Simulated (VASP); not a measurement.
# TiAl3 (P1) in VASP: notebook, part 2 of 2

VASP 6.6.1. The steps go on from the part before.

### 3 Single point, PBEsol (atom 4 (Al) moved -0.100 Å along Cartesian [1 1 0])

Contents of INCAR:

```
ALGO = Normal ; EDIFF = 1E-6
ENCUT = 500 ; GGA = PS
GGA_COMPAT = F ; ISIF = 2
ISMEAR = 0 ; LASPH = T
LCHARG = F ; LREAL = F
LWAVE = F ; NBANDS = 18
NELM = 120 ; PREC = Accurate
SIGMA = 0.15
```

Contents of KPOINTS:

```
k-points
0
Gamma
  18 10 10
```

Contents of POSCAR:

```
TiAl3
1.0
    2.7813912058      0.0000000000      0.0000000000
    0.0000000000      4.6710700323      0.0000000000
    0.0000000000      0.0000000000      4.8934030395
Ti Al
1 3
Direct
    0.0000000000      0.5000000000      0.1631682049
    0.5000000000      0.5000000000      0.6640465240
    0.5000000000      0.0000000000      0.3331101826
   -0.0254227733     -0.0151380043      0.8396740885
```

Potentials or basis: VASP PAW PBE potentials, release 64 (Ti_sv, Al).

Run with:

```
> cat potpaw_PBE.64/Ti_sv/POTCAR potpaw_PBE.64/Al/POTCAR > POTCAR
> mpirun -np 1 vasp_std > vasp.out
```

OUTCAR:

```text
EDIFF = 1E-6
   ENCUT = 500
   GGA = PS
   ISIF = 2
   ISMEAR = 0
   LASPH = T
   LREAL = F
   NELM = 120
   PREC = Accurate

 ion  position               nearest neighbor table
   1  0.000  0.500  0.163-   4 2.76   2 2.81   2 2.81   2 2.82   2 2.82   3 2.84   3 2.84   3 2.84
                             3 2.84   4 2.88
   2  0.500  0.500  0.664-   4 2.76   1 2.81   1 2.81   1 2.82   1 2.82   4 2.83   3 2.84   3 2.84
                             4 2.88   4 2.94
   3  0.500  0.000  0.333-   4 2.75   4 2.81   4 2.82   2 2.84   2 2.84   1 2.84   1 2.84   1 2.84
                             1 2.84   4 2.88
   4  0.975  0.985  0.840-   3 2.75   2 2.76   1 2.76   3 2.81   3 2.82   2 2.83   2 2.88   3 2.88
                             1 2.88   2 2.94

  LATTYP: Found a simple orthorhombic cell.
 ALAT       =     2.7813912058
 B/A-ratio  =     1.6794005901
 C/A-ratio  =     1.7593364893

  Lattice vectors:

 A1 = (   2.7813912058,   0.0000000000,   0.0000000000)
 A2 = (   0.0000000000,   4.6710700323,   0.0000000000)
 A3 = (   0.0000000000,   0.0000000000,   4.8934030395)

Analysis of symmetry for initial positions (statically):
=====================================================================
 Subroutine PRICEL returns:
 Original cell was already a primitive cell.

 Routine SETGRP: Setting up the symmetry group for a
 simple orthorhombic supercell.

 Subroutine GETGRP returns: Found  1 space group operations
 (whereof  1 operations were pure point group operations)
 out of a pool of  8 trial point group operations.

The static configuration has the point symmetry C_1 .

Analysis of symmetry for dynamics (positions and initial velocities):
=====================================================================
 Subroutine PRICEL returns:
 Original cell was already a primitive cell.

 Routine SETGRP: Setting up the symmetry group for a
 simple orthorhombic supercell.

 Subroutine GETGRP returns: Found  1 space group operations
 (whereof  1 operations were pure point group operations)
 out of a pool of  8 trial point group operations.

The dynamic configuration has the point symmetry C_1 .

 Subroutine INISYM returns: Found  1 space group operations
 (whereof  1 operations are pure point group operations),
 and found     1 'primitive' translations

----------------------------------------------------------------------------------------

                                     Primitive cell

  volume of cell :      63.5755

  direct lattice vectors                    reciprocal lattice vectors
     2.781391206  0.000000000  0.000000000     0.359532308  0.000000000  0.000000000
     0.000000000  4.671070032  0.000000000     0.000000000  0.214083710  0.000000000
     0.000000000  0.000000000  4.893403039     0.000000000  0.000000000  0.204356762

  length of vectors
     2.781391206  4.671070032  4.893403039     0.359532308  0.214083710  0.204356762

  position of ions in fractional coordinates (direct lattice)
     0.000000000  0.500000000  0.163168205
     0.500000000  0.500000000  0.664046524
     0.500000000  0.000000000  0.333110183
     0.974577227  0.984861996  0.839674088

  ion indices of the primitive-cell ions
   primitive index   ion index
                 1           1
                 2           2
                 3           3
                 4           4

----------------------------------------------------------------------------------------

 KPOINTS: k-points

Automatic generation of k-mesh.
 Grid dimensions read from file:
 generate k-points for:   18   10   10

 Generating k-lattice:

  Cartesian coordinates                     Fractional coordinates (reciprocal lattice)
     0.019974017  0.000000000  0.000000000     0.055555556  0.000000000  0.000000000
     0.000000000  0.021408371  0.000000000     0.000000000  0.100000000  0.000000000
     0.000000000  0.000000000  0.020435676     0.000000000  0.000000000  0.100000000

  Length of vectors
     0.019974017  0.021408371  0.020435676

  Shift w.r.t. Gamma in fractional coordinates (k-lattice)
     0.000000000  0.000000000  0.000000000

 Subroutine IBZKPT returns following result:
 ===========================================

 Found    904 irreducible k-points:

 Following reciprocal coordinates:
            Coordinates               Weight
  0.000000  0.000000  0.000000      1.000000
  0.055556  0.000000  0.000000      2.000000
  0.111111  0.000000  0.000000      2.000000
  0.166667  0.000000  0.000000      2.000000
  0.222222  0.000000  0.000000      2.000000
  0.277778  0.000000  0.000000      2.000000
[... 16 lines left out ...]
  0.333333 -0.100000  0.000000      2.000000
  0.388889  0.100000  0.000000      2.000000
 [... further k-points ...]
   k-points           NKPTS =    904   k-points in BZ     NKDIM =    904   number of bands    NBANDS=     18
   number of dos      NEDOS =    301   number of ions     NIONS =      4
   total plane-waves  NPLWV =  25920
   dimension x,y,z NGX =    20 NGY =   36 NGZ =   36
   dimension x,y,z NGXF=    40 NGYF=   72 NGZF=   72
   ions per type =               1   3
   NGX,Y,Z   is equivalent  to a cutoff of  11.95, 12.81, 12.23 a.u.
   NGXF,Y,Z  is equivalent  to a cutoff of  23.91, 25.63, 24.46 a.u.
 SYSTEM =  unknown system
   PREC   = accura    normal or accurate (medium, high low for compatibility)
   ISTART =      0    job   : 0-new  1-cont  2-samecut
   ICHARG =      2    charge: 1-file 2-atom 10-const
   ISPIN  =      1    spin polarized calculation?
   LNONCOLLINEAR =      F non collinear calculations
   LSORBIT =      F    spin-orbit coupling
   LASPH  =      T    aspherical Exc in radial PAW
   ENCUT  =  500.0 eV  36.75 Ry    6.06 a.u.   5.07  8.52  8.92*2*pi/ulx,y,z
   NELM   =    120;   NELMIN=  2; NELMDL= -5     # of ELM steps
   EDIFF  = 0.1E-05   stopping-criterion for ELM
   LREAL  =      F    real-space projection
   EDIFFG = 0.1E-04   stopping-criterion for IOM
   NSW    =      0    number of steps for IOM
   IBRION =     -1    ionic relax: 0-MD 1-quasi-New 2-CG
   NFREE  =      0    steps in history (QN), initial steepest desc. (CG)
   ISIF   =      2    stress and relaxation
   ISYM   =      2    0-nonsym 1-usesym 2-fastsym
   POTIM  = 0.5000    time-step for ionic-motion
   TEBEG  =    0.0;   TEEND  =   0.0 temperature during run
   PSTRESS=    0.0 pullay stress
   NELECT =      21.0000    total number of electrons
   NUPDOWN=      -1.0000    fix difference up-down
   EMIN   =  10.00;   EMAX   =-10.00  energy-range for DOS
   EFERMI =   0.00;   METHOD = LEGACY
   ISMEAR =     0;   SIGMA  =   0.15  broadening in eV -4-tet -1-fermi 0-gaus
   EFERMI_NEDOS =   21; number of points for ismear=-14 and -15
   IALGO  =     38    algorithm
   IMIX   =      4    mixing-type and parameters
     AMIX     =   0.40;   BMIX     =  1.00
     AMIX_MAG =   1.60;   BMIX_MAG =  1.00
  volume/ion in A,a.u.               =      15.89       107.26
  Fermi-wavevector in a.u.,A,eV,Ry     =   1.131666  2.138538 17.424533  1.280667
  Thomas-Fermi vector in A             =   2.268365
   LORBIT       =      0    0 simple, 1 ext, 2 COOP (PROOUT), +10 PAW based schemes
   GGA     = PS    functional components
   LHFCALC =     F    Hartree Fock is set to
   AEXX    =    0.0000 exact exchange contribution
   IVDW    =     0    specifies the selected vdW correction
   LEPSILON=     F    determine dielectric tensor
   LRPA    =     F    only Hartree local field effects (RPA)
 non-spin polarized calculation
 Gauss-broadening in eV      SIGMA  =   0.15
  energy-cutoff  :      500.00
  volume of cell :       63.58
 maximum number of plane-waves:      1640
   NGX = 11   NGY = 17   NGZ = 17

 number of electron      20.9999999 magnetization

 Free energy of the ion-electron system (eV)
  ---------------------------------------------------
  ext. energy  EPLUGINS =         0.00000000
  ---------------------------------------------------
  free energy    TOTEN  =       -21.58891013 eV

  energy without entropy =      -21.55891441  energy(sigma->0) =      -21.57391227

 E-fermi :   8.2195     XC(G=0): -10.8094

 val. band max:        8.2175808687   @ k =  -0.4444   0.2000  -0.2000
 cond. band min:       8.2203485339   @ k =   0.3889  -0.1000  -0.3000
 fundamental gap:      0.0027676651
 Fermi energy:         8.2194571922

 k-point     1 :       0.0000    0.0000    0.0000
  band No.  band energies     occupation
      1     -47.9782      2.00000
      2     -24.4149      2.00000
      3     -24.4049      2.00000
      4     -23.9958      2.00000
      5      -2.0303      2.00000
      6       3.0187      2.00000
[... 481 lines left out ...]
      5       0.8984      2.00000
      6       4.7984      2.00000
[... 10 lines left out ...]
     17      12.3858      0.00000
     18      12.8030      0.00000

 [... further k-points ...]
[... 5 lines left out ...]
  --------------------------------------------------------------------------------------
  -------------------------------------------------------------------------------------
  Total        0.0381271      0.1020519      0.1125789      0.0267875     -0.0346571      0.1483163
  in kB        0.9608486      2.5718305      2.8371235      0.6750763     -0.8733999      3.7377481
  external PRESSURE =       2.1232675 kB  Pullay stress =       0.0000000 kB

 VOLUME and BASIS-vectors are now :
 -----------------------------------------------------------------------------
  energy-cutoff  :      500.00
  volume of cell :       63.58
      direct lattice vectors                 reciprocal lattice vectors
     2.781391206  0.000000000  0.000000000     0.359532308  0.000000000  0.000000000
     0.000000000  4.671070032  0.000000000     0.000000000  0.214083710  0.000000000
     0.000000000  0.000000000  4.893403039     0.000000000  0.000000000  0.204356762

 POSITION                                       TOTAL-FORCE (eV/Angst)
 -----------------------------------------------------------------------------------
      0.00000      2.33554      0.79845         0.026627     -0.166627      0.006168
      1.39070      2.33554      3.24945        -0.067806     -0.250744     -0.016212
      1.39070      0.00000      1.63004        -0.072581      0.019796      0.009413
      2.71068      4.60036      4.10886         0.113761      0.397575      0.000631
 -----------------------------------------------------------------------------------
    total drift:                                0.000023      0.000001      0.000086

  FREE ENERGIE OF THE ION-ELECTRON SYSTEM (eV)
  ---------------------------------------------------
  free  energy   TOTEN  =       -21.5889101326 eV

  energy  without entropy=      -21.5589144137  energy(sigma->0) =      -21.57391227
```

stdout:

```text
POSCAR found type information on POSCAR TiAl
 POSCAR found :  2 types and       4 ions
 scaLAPACK will be used
 -----------------------------------------------------------------------------
|                                                                             |
|                                                                             |
|     You enforced a specific xc type in the INCAR file but a different       |
|     I HOPE YOU KNOW WHAT YOU ARE DOING!                                     |
|                                                                             |
 -----------------------------------------------------------------------------

 LDA part: xc-table for (Slater+PW92), standard interpolation
 POSCAR, INCAR and KPOINTS ok, starting setup
 FFT: planning ... GRIDC
 FFT: planning ... GRID_SOFT
 FFT: planning ... GRID
 WAVECAR not read
 entering main loop
```

Wall time 14 min (1 thread of Oxide Virtual Turin-like, shared host); peak memory 0.87 GiB.

What came out:

- Free energy: -21.5889 eV
- Pressure: 0.2 GPa
- Largest force: 0.414 eV/Å
- Band gap on the k mesh: zero (an odd number of electrons rules out a gap without spin polarisation)

Forces in eV/Å, atoms in the order of the input:
```
Ti   0.027 -0.167  0.006
Al  -0.068 -0.251 -0.016
Al  -0.073  0.020  0.009
Al   0.114  0.398  0.001
```

Levels at points of the mesh, in eV from the Fermi level:
| k point | band 7 | band 8 | band 9 | band 10 | band 11 | band 12 | band 13 | band 14 | band 15 | band 16 |
| --- | --- | --- | --- | --- | --- | --- | --- | --- | --- | --- |
| (0.00, 0.00, 0.00) | -3.94 | -3.55 | -2.70 | -0.85 | -0.43 | 2.52 | 2.59 | 2.65 | 2.75 | 3.13 |
| (0.50, 0.00, 0.00) | -2.18 | -1.96 | -1.75 | 0.43 | 0.61 | 0.86 | 1.44 | 1.65 | 2.32 | 2.70 |
| (0.00, 0.50, 0.00) | -3.60 | -3.23 | -2.05 | -1.56 | -0.19 | 2.45 | 2.53 | 2.70 | 3.10 | 4.61 |
| (0.50, 0.50, 0.00) | -3.65 | -3.18 | -1.72 | -0.49 | -0.25 | 0.82 | 1.16 | 1.40 | 3.44 | 3.94 |
| (0.00, 0.00, 0.50) | -3.49 | -2.33 | -2.18 | -1.12 | -0.34 | 2.29 | 2.42 | 2.60 | 3.21 | 4.05 |
| (0.50, 0.00, 0.50) | -3.82 | -3.37 | -1.34 | -0.14 | -0.12 | 0.60 | 1.27 | 1.97 | 3.36 | 3.79 |
| (0.00, 0.50, 0.50) | -7.10 | -4.86 | -0.22 | -0.07 | 0.72 | 2.45 | 2.47 | 3.60 | 4.88 | 5.16 |
| (0.50, 0.50, 0.50) | -3.41 | -3.23 | -2.78 | -2.63 | -0.65 | -0.18 | 1.08 | 2.14 | 2.39 | 2.58 |

Caveat: the cell differs from its parent crystal (atom 4 (Al) moved -0.100 Å along Cartesian [1 1 0]); the PAW data sets were made with another functional, which shifts forces and pressure a little.
